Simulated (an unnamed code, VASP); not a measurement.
## Os: VASP beside the unnamed code

The input POSCAR:

```
Os
1.0
    2.7393806551      0.0000000000      0.0000000000
   -1.3696903275      2.3723732379      0.0000000000
    0.0000000000      0.0000000000      4.3138178725
Os
2
Direct
    0.3333333333      0.6666666667      0.2500000000
    0.6666666667      0.3333333333      0.7500000000
```

File INCAR.step1:

```
SYSTEM = Os
  PREC = Accurate
  ENCUT = 620
  ISMEAR = 0
  SIGMA = 0.2
  LREAL = .False.
  LASPH = .True.
  NELM = 120
  NBANDS = 23
  GGA = PE
  ALGO = Normal
  EDIFF = 1E-5
  LWAVE = .True.
  LCHARG = .False.
  GGA_COMPAT = .False.
```

The input INCAR.step2:

```
SYSTEM = Os
  PREC = Accurate
  ENCUT = 620
  EDIFF = 1E-6
  ISMEAR = 0
  SIGMA = 0.2
  LREAL = .False.
  LASPH = .True.
  NELM = 120
  ALGO = Normal
  ISIF = 2
  LWAVE = .False.
  LCHARG = .False.
  METAGGA = R2SCAN
  LMIXTAU = .True.
  NBANDS = 23
  ISTART = 1
  GGA_COMPAT = .False.
```

The input KPOINTS:

```
regular mesh
0
Gamma
  13 13 7
  0 0 0
```

Input for the unnamed code:

```yaml
crystal:
  lattice:
    - [2.7393806551, 0.0, 0.0]
    - [-1.3696903275, 2.3723732379, 0.0]
    - [0.0, 0.0, 4.3138178725]
  atoms:
    - { symbol: Os, position: [0.3333333333, 0.6666666667, 0.25] }
    - { symbol: Os, position: [0.6666666667, 0.3333333333, 0.75] }
hamiltonian:
  xc: r2scan
  pseudopotentials:
    kind: paw
    paw:
      Os: "pseudopotentials/Os.paw"
basis:
  ecutwfc: 500
  fft_grid_basis: typed
kpoints:
  mp_grid: { grid: [13, 13, 7], shift: [0, 0, 0] }
magnetization:
  spin_polarized: false
scf:
  occupations: { method: gaussian, width: 0.2 }
  lower_state_search: "off"
output:
  stress: true
```

Alike in both runs: task single point; functional r2SCAN; k mesh 13 × 13 × 7; occupations gaussian, width 0.2 eV; no spin polarisation.

|  | VASP | unnamed code |
| --- | --- | --- |
| version | VASP 6.6.1 | unnamed code |
| potentials or method | VASP PAW PBE potentials, release 64 (Os_sv_GW) | plane waves (500 eV) with PAW, scalar-relativistic |
| plane-wave cutoff (eV) | 620 | 500 |
| valence electrons in the cell | 32 | 32 |

```csv
,VASP,unnamed code,unnamed code less VASP
pressure (GPa),-0.9,-0.1,+0.75
"traceless stress, the component that is largest in VASP (GPa)",-0.05,-0.05,+0.001
```

VASP's potentials were made for PBE, not for r2SCAN.

Neither program's run includes spin-orbit coupling.

Run times:

- unnamed code: 2.5 s of wall time on 2 threads of an Arm Neoverse V2, started by `dft run input.yaml --threads 2 --pin off --max-ram 5120MiB --backend cpu --events-out ev --progress --plain --runs-dir out`.

Each run was timed once on a shared host, so it is rough. A time includes anything else that the run computed. The unnamed code was a development build. These times show the scale of the cost.
